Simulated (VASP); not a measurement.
# CsPbCl3 (R32) in VASP: relaxation of volume and atoms at fixed shape with r2SCAN

Aim: the relaxation of volume and atoms at fixed shape of CsPbCl3 with r2SCAN.

Everything below comes from runs of VASP 6.6.1. Logs are shortened: lines on timing, memory, paths and dates and some standing lists are left out, and cuts for length are marked.

## 1. The cell of the first run

The structure is trigonal, space group R32 (No. 155). The conventional cell has a = 8.006 Å, b = 8.006 Å, c = 9.887 Å, α = 90.00°, β = 90.00°, γ = 120.00°. Within 5.1 Å of Cs (site symmetry 32) lie 12 Cl at 3.85 to 4.15 Å and 8 Pb at 4.91 to 4.94 Å. Pb (site symmetry 32) has 6 Cl at 2.84 Å within 3.7 Å. Within 3.7 Å of Cl (site symmetry 2) lie 2 Pb at 2.84 Å.

## 2. Relaxation of volume and atoms at fixed shape, r2SCAN

Contents of POSCAR:

```
CsPbCl3
1.0
    4.0031551200      2.3112226800      3.2955554600
   -4.0031551200      2.3112226800      3.2955554600
    0.0000000000     -4.6224453700      3.2955554600
Cs Pb Cl
1 1 3
Direct
    0.5000000004      0.5000000004      0.4999999993
    0.0000000000      0.0000000000      0.0000000000
    0.4999999998      0.0186003008      0.9813996994
    0.0186003013      0.9813996994      0.4999999993
    0.9813996999      0.5000000009      0.0186002992
```

Contents of INCAR.step1:

```
SYSTEM = CsPbCl3
PREC = Accurate ; ENCUT = 550
ISMEAR = 0 ; SIGMA = 0.01
LREAL = .False. ; LASPH = .True.
NELM = 120 ; GGA = PE
ALGO = Normal ; EDIFF = 1E-5
LWAVE = .True. ; LCHARG = .False.
GGA_COMPAT = .False. ; IBRION = 2
ISIF = 3 ; EDIFFG = -0.005
NELMIN = 4 ; NSW = 100
```

Contents of INCAR.step2:

```
SYSTEM = CsPbCl3
PREC = Accurate ; ENCUT = 550
EDIFF = 1E-7 ; ISMEAR = 0
SIGMA = 0.01 ; LREAL = .False.
LASPH = .True. ; NELM = 120
ALGO = Normal ; ISIF = 8
LWAVE = .False. ; LCHARG = .False.
METAGGA = R2SCAN ; LMIXTAU = .True.
IBRION = 2 ; NSW = 80
EDIFFG = -0.02 ; ISTART = 1
GGA_COMPAT = .False. ; NELMIN = 4
```

Contents of KPOINTS:

```
regular mesh
0
Gamma
  3 3 3
  0 0 0
```

Potentials or basis: VASP PAW PBE potentials, release 64 (Cs_sv, Pb_d, Cl).

Run with:

```console
cat potpaw_PBE.64/Cs_sv/POTCAR potpaw_PBE.64/Pb_d/POTCAR potpaw_PBE.64/Cl/POTCAR > POTCAR
cp INCAR.step1 INCAR
mpirun -np 1 vasp_std > vasp.out
cp INCAR.step2 INCAR
mpirun -np 1 vasp_std > vasp.out
```

OUTCAR:

```text
SYSTEM = CsPbCl3
   PREC = Accurate
   ENCUT = 550
   EDIFF = 1E-7
   ISMEAR = 0
   LREAL = .False.
   LASPH = .True.
   NELM = 120
   ISIF = 8
   METAGGA = R2SCAN
   IBRION = 2
   NSW = 80
   EDIFFG = -0.02
   ISTART = 1
   NELMIN = 4

 ion  position               nearest neighbor table
   1  0.500  0.500  0.500-
   2  0.000  0.000  0.000-   5 2.84   4 2.84   3 2.84   3 2.84   4 2.84   5 2.84
   3  0.500  0.019  0.981-   2 2.84   2 2.84
   4  0.019  0.981  0.500-   2 2.84   2 2.84
   5  0.981  0.500  0.019-   2 2.84   2 2.84

  LATTYP: Found a trigonal (rhomboedric) cell.
 ALAT       =     5.6769434541
 COS(alpha) =     0.0054979171

  Lattice vectors:

 A1 = (   4.0031551200,   2.3112226800,   3.2955554600)
 A2 = (  -4.0031551200,   2.3112226800,   3.2955554600)
 A3 = (   0.0000000000,  -4.6224453700,   3.2955554600)

Analysis of symmetry for initial positions (statically):
=====================================================================
 Subroutine PRICEL returns:
 Original cell was already a primitive cell.

 Routine SETGRP: Setting up the symmetry group for a
 trigonal (rhombohedral) supercell.

 Subroutine GETGRP returns: Found  6 space group operations
 (whereof  6 operations were pure point group operations)
 out of a pool of 12 trial point group operations.

The static configuration has the point symmetry D_3 .

Analysis of symmetry for dynamics (positions and initial velocities):
=====================================================================
 Subroutine PRICEL returns:
 Original cell was already a primitive cell.

 Routine SETGRP: Setting up the symmetry group for a
 trigonal (rhombohedral) supercell.

 Subroutine GETGRP returns: Found  6 space group operations
 (whereof  6 operations were pure point group operations)
 out of a pool of 12 trial point group operations.

The dynamic configuration has the point symmetry D_3 .

 Subroutine INISYM returns: Found  6 space group operations
 (whereof  6 operations are pure point group operations),
 and found     1 'primitive' translations

----------------------------------------------------------------------------------------

                                     Primitive cell

  volume of cell :     182.9465

  direct lattice vectors                    reciprocal lattice vectors
     4.003155120  2.311222680  3.295555460     0.124901480  0.072111903  0.101146328
    -4.003155120  2.311222680  3.295555460    -0.124901480  0.072111903  0.101146328
     0.000000000 -4.622445370  3.295555460     0.000000000 -0.144223807  0.101146328

  length of vectors
     5.676943454  5.676943454  5.676943455     0.176156425  0.176156425  0.176156425

  position of ions in fractional coordinates (direct lattice)
     0.500000000  0.500000000  0.499999999
     0.000000000  0.000000000  0.000000000
     0.500000000  0.018600301  0.981399699
     0.018600301  0.981399699  0.499999999
     0.981399700  0.500000001  0.018600299

  ion indices of the primitive-cell ions
   primitive index   ion index
                 1           1
                 2           2
                 3           3
                 4           4
                 5           5

----------------------------------------------------------------------------------------

 KPOINTS: regular mesh

Automatic generation of k-mesh.
 Grid dimensions read from file:
 generate k-points for:    3    3    3

 Generating k-lattice:

  Cartesian coordinates                     Fractional coordinates (reciprocal lattice)
     0.041633827  0.024037301  0.033715443     0.333333333  0.000000000 -0.000000000
    -0.041633827  0.024037301  0.033715443     0.000000000  0.333333333 -0.000000000
     0.000000000 -0.048074602  0.033715443     0.000000000  0.000000000  0.333333333

  Length of vectors
     0.058718808  0.058718808  0.058718808

  Shift w.r.t. Gamma in fractional coordinates (k-lattice)
     0.000000000  0.000000000  0.000000000

 Subroutine IBZKPT returns following result:
 ===========================================

 Found      6 irreducible k-points:

 Following reciprocal coordinates:
            Coordinates               Weight
  0.000000  0.000000  0.000000      1.000000
  0.333333  0.000000 -0.000000      6.000000
  0.333333  0.333333  0.000000      6.000000
 -0.333333  0.333333  0.000000      6.000000
  0.333333  0.333333  0.333333      2.000000
 -0.333333  0.333333  0.333333      6.000000
   k-points           NKPTS =      6   k-points in BZ     NKDIM =      6   number of bands    NBANDS=     26
   number of dos      NEDOS =    301   number of ions     NIONS =      5
   total plane-waves  NPLWV = 110592
   dimension x,y,z NGX =    48 NGY =   48 NGZ =   48
   dimension x,y,z NGXF=    96 NGYF=   96 NGZF=   96
   ions per type =               1   1   3
   NGX,Y,Z   is equivalent  to a cutoff of  14.06, 14.06, 14.06 a.u.
   NGXF,Y,Z  is equivalent  to a cutoff of  28.11, 28.11, 28.11 a.u.
 SYSTEM =  CsPbCl3
   PREC   = accura    normal or accurate (medium, high low for compatibility)
   ISTART =      1    job   : 0-new  1-cont  2-samecut
   ICHARG =      0    charge: 1-file 2-atom 10-const
   ISPIN  =      1    spin polarized calculation?
   LNONCOLLINEAR =      F non collinear calculations
   LSORBIT =      F    spin-orbit coupling
   LASPH  =      T    aspherical Exc in radial PAW
   ENCUT  =  550.0 eV  40.42 Ry    6.36 a.u.  10.86 10.86 10.86*2*pi/ulx,y,z
   NELM   =    120;   NELMIN=  4; NELMDL=  0     # of ELM steps
   EDIFF  = 0.1E-06   stopping-criterion for ELM
   LREAL  =      F    real-space projection
   EDIFFG = -.2E-01   stopping-criterion for IOM
   NSW    =     80    number of steps for IOM
   IBRION =      2    ionic relax: 0-MD 1-quasi-New 2-CG
   NFREE  =      1    steps in history (QN), initial steepest desc. (CG)
   ISIF   =      8    stress and relaxation
   ISYM   =      2    0-nonsym 1-usesym 2-fastsym
   POTIM  = 0.5000    time-step for ionic-motion
   TEBEG  =    0.0;   TEEND  =   0.0 temperature during run
   PSTRESS=    0.0 pullay stress
   NELECT =      44.0000    total number of electrons
   NUPDOWN=      -1.0000    fix difference up-down
   EMIN   =  10.00;   EMAX   =-10.00  energy-range for DOS
   EFERMI =   0.00;   METHOD = LEGACY
   ISMEAR =     0;   SIGMA  =   0.01  broadening in eV -4-tet -1-fermi 0-gaus
   EFERMI_NEDOS =   21; number of points for ismear=-14 and -15
   IALGO  =     38    algorithm
   IMIX   =      4    mixing-type and parameters
     AMIX     =   0.40;   BMIX     =  1.00
     AMIX_MAG =   1.60;   BMIX_MAG =  1.00
  volume/ion in A,a.u.               =      36.59       246.92
  Fermi-wavevector in a.u.,A,eV,Ry     =   1.018086  1.923903 14.102420  1.036499
  Thomas-Fermi vector in A             =   2.151523
   LORBIT       =      0    0 simple, 1 ext, 2 COOP (PROOUT), +10 PAW based schemes
   METAGGA = R2SCAN    functional components
   LHFCALC =     F    Hartree Fock is set to
   AEXX    =    0.0000 exact exchange contribution
   IVDW    =     0    specifies the selected vdW correction
   LEPSILON=     F    determine dielectric tensor
   LRPA    =     F    only Hartree local field effects (RPA)
 conjugate gradient relaxation of ions
 non-spin polarized calculation
 Gauss-broadening in eV      SIGMA  =   0.01
  energy-cutoff  :      550.00
  volume of cell :      182.95
 maximum number of plane-waves:      5407
 NGX is ok and might be reduce to    48

--------------------------------------- Ionic step        1  -------------------------------------------

 number of electron      43.9999998 magnetization

 Free energy of the ion-electron system (eV)
  ---------------------------------------------------
  ext. energy  EPLUGINS =         0.00000000
  ---------------------------------------------------
  free energy    TOTEN  =      -108.25368508 eV

  energy without entropy =     -108.25368508  energy(sigma->0) =     -108.25368508

------------------------ aborting loop because EDIFF is reached ----------------------------------------

  FORCE on cell =-STRESS in cart. coord.  units (eV):
  Direction    XX          YY          ZZ          XY          YZ          ZX
  --------------------------------------------------------------------------------------
  -------------------------------------------------------------------------------------
  Total       -0.3348137     -0.3348137     -0.3740097      0.0000000      0.0000000      0.0000000
  in kB       -2.9321742     -2.9321742     -3.2754377      0.0000000      0.0000000      0.0000000
  external PRESSURE =      -3.0465954 kB  Pullay stress =       0.0000000 kB

 VOLUME and BASIS-vectors are now :
 -----------------------------------------------------------------------------
  energy-cutoff  :      550.00
  volume of cell :      182.95
      direct lattice vectors                 reciprocal lattice vectors
     4.003155120  2.311222680  3.295555460     0.124901480  0.072111903  0.101146328
    -4.003155120  2.311222680  3.295555460    -0.124901480  0.072111903  0.101146328
     0.000000000 -4.622445370  3.295555460     0.000000000 -0.144223807  0.101146328
[... 235 lines left out ...]
 POSITION                                       TOTAL-FORCE (eV/Angst)
 -----------------------------------------------------------------------------------
      0.00000      0.00000      4.92242         0.000000      0.000000      0.000000
     -0.00000      0.00000      0.00000         0.000000      0.000000      0.000000
      1.94812     -3.37424      4.92242         0.013899     -0.024073      0.000000
     -3.89624     -0.00000      4.92242        -0.027797     -0.000000     -0.000000
      1.94812      3.37424      4.92242         0.013899      0.024073      0.000000
 -----------------------------------------------------------------------------------
    total drift:                               -0.000001     -0.000017     -0.000000

  FREE ENERGIE OF THE ION-ELECTRON SYSTEM (eV)
  ---------------------------------------------------
  free  energy   TOTEN  =      -108.2623655715 eV

  energy  without entropy=     -108.2623655715  energy(sigma->0) =     -108.26236557

--------------------------------------- Ionic step        8  -------------------------------------------

 number of electron      43.9999993 magnetization

 Free energy of the ion-electron system (eV)
  ---------------------------------------------------
  ext. energy  EPLUGINS =         0.00000000
  ---------------------------------------------------
  free energy    TOTEN  =      -108.26559985 eV

  energy without entropy =     -108.26559985  energy(sigma->0) =     -108.26559985

 E-fermi :   0.1370     XC(G=0):  -8.1352

 val. band max:        0.0313479318   @ k =  -0.3333   0.3333   0.3333
 cond. band min:       4.6187239576   @ k =   0.3333   0.3333   0.3333
 fundamental gap:      4.5873760258
 Fermi energy:         0.1370234255

 k-point     1 :       0.0000    0.0000    0.0000
  band No.  band energies     occupation
      1     -20.6295      2.00000
      2     -16.0151      2.00000
      3     -16.0151      2.00000
      4     -15.7678      2.00000
      5     -15.7678      2.00000
      6     -15.7655      2.00000
[... 18 lines left out ...]
     25       6.0650      0.00000
     26       7.0500      0.00000
[... 165 lines left out ...]
 POSITION                                       TOTAL-FORCE (eV/Angst)
 -----------------------------------------------------------------------------------
      0.00000      0.00000      4.92366         0.000000      0.000000      0.000000
      3.98723      2.30203      3.28244         0.000000     -0.000000      0.000000
      1.97880     -3.42738      4.92366         0.004698     -0.008138      0.000000
     -3.95760     -0.00000      4.92366        -0.009396     -0.000000     -0.000000
      1.97880      3.42738      4.92366         0.004698      0.008138      0.000000
 -----------------------------------------------------------------------------------
    total drift:                               -0.000000     -0.000017     -0.000000

  FREE ENERGIE OF THE ION-ELECTRON SYSTEM (eV)
  ---------------------------------------------------
  free  energy   TOTEN  =      -108.2655998454 eV

  energy  without entropy=     -108.2655998454  energy(sigma->0) =     -108.26559985

 reached required accuracy - stopping structural energy minimisation
```

Wall time 13 min (1 thread of Intel Xeon Platinum 8488C (Sapphire Rapids), shared host); peak memory 0.38 GiB.

Results:

- Free energy: -108.2656 eV
- Relaxed volume: 36.15 Å³/atom
- Relaxed cell: a = 5.654 Å, b = 5.654 Å, c = 5.654 Å, α = 89.68°, β = 89.68°, γ = 89.68°
- Space group after relaxing (to 0.1 Å): Pm-3m (No. 221)
- Energy gained by relaxing: 2.4 meV/atom
- Ionic steps: 8
- Pressure after relaxing: 0.0 GPa
- Largest force after relaxing: 0.009 eV/Å
- Band gap on the k mesh: 4.59 eV

Forces on the atoms (eV/Å):
```
Cs   0.000  0.000  0.000
Pb   0.000  0.000  0.000
Cl   0.005 -0.008  0.000
Cl  -0.009  0.000  0.000
Cl   0.005  0.008  0.000
```

Stress tensor (GPa, compression positive):
```
 0.03  0.00  0.00
 0.00  0.03  0.00
 0.00  0.00 -0.06
```

The path:
| step | energy change (eV) | largest force (eV/Å) | pressure (GPa) | volume (Å³) |
| --- | --- | --- | --- | --- |
| 1 | 0.0000 | 0.0466 | -0.30 | 182.95 |
| 2 | -0.0024 | 0.0454 | -0.06 | 181.11 |
| 3 | -0.0026 | 0.0450 | 0.03 | 180.51 |
| 4 | -0.0029 | 0.0442 | 0.03 | 180.51 |
| 5 | -0.0039 | 0.0417 | 0.02 | 180.53 |
| 6 | -0.0057 | 0.0376 | 0.02 | 180.57 |
| 7 | -0.0087 | 0.0278 | 0.02 | 180.63 |
| 8 | -0.0119 | 0.0094 | 0.00 | 180.77 |

Final structure:
```
Cs Pb Cl
1.0
     3.98723    2.30203    3.28244
    -3.98723    2.30203    3.28244
     0.00000   -4.60405    3.28244
Cs Pb Cl
1 1 3
Direct
  0.50000 0.50000 0.50000
  0.00000 0.00000 0.00000
  0.50000 0.00372 0.99628
  0.00372 0.99628 0.50000
  0.99628 0.50000 0.00372
```

Levels at points of the mesh, in eV from the valence-band top:
```csv
k point,band 18,band 19,band 20,band 21,band 22,band 23,band 24,band 25,band 26
"(0.00, 0.00, 0.00)",-1.43,-1.41,-1.34,-1.32,-1.32,5.16,6.03,6.03,7.02
```

Caveat: the PAW data sets were made with another functional, which shifts forces and pressure a little; spin-orbit coupling is left out, which moves the levels of the heavy elements. A k mesh can miss the band edges.
